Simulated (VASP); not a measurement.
W: single point with PBE

The system is W.

```xyz
1
Lattice="-1.5427 1.5427 1.5427 1.5427 -1.5427 1.5427 1.5427 1.5427 -1.5427" Properties=species:S:1:pos:R:3 pbc="T T T"
W     0.0000    0.0000    0.0000
```

```
Program                : VASP 6.6.1
Task                   : single point
Functional             : PBE
Potentials or basis    : VASP PAW PBE potentials, release 64 (W_sv)
Cutoff                 : 500 eV
k mesh                 : 18 × 18 × 18
Occupations            : gaussian, width 0.3 eV
Spin                   : no spin polarisation
Dipole correction      : no
Further INCAR settings : ALGO = Normal; EDIFF = 1e-06; NBANDS = 13
```

```
Pressure               : 35.8 GPa
Band gap on the k mesh : zero (bands 7 and 8 overlap by 7.11 eV)
```

Levels at points of the mesh, in eV from the Fermi level:
| k point | band 4 | band 5 | band 6 | band 7 | band 8 | band 9 | band 10 | band 11 |
| --- | --- | --- | --- | --- | --- | --- | --- | --- |
| (0.00, 0.00, 0.00) | -37.53 | -10.06 | -1.38 | -1.38 | -1.38 | 2.43 | 2.43 | 14.67 |
| (0.50, 0.00, 0.00) | -37.55 | -6.80 | -3.97 | 0.97 | 2.38 | 3.46 | 6.86 | 11.67 |
| (0.50, 0.50, 0.50) | -38.68 | -6.49 | -6.49 | 5.73 | 5.73 | 5.73 | 8.89 | 8.89 |

Wall time 13 s on 1 thread of Intel Xeon 8481C (shared host), peak memory 0.15 GiB.

Caveat: the cell stands under pressure; so wide a smearing shifts energies and pressures; spin-orbit coupling is left out, which moves the levels of the heavy elements.
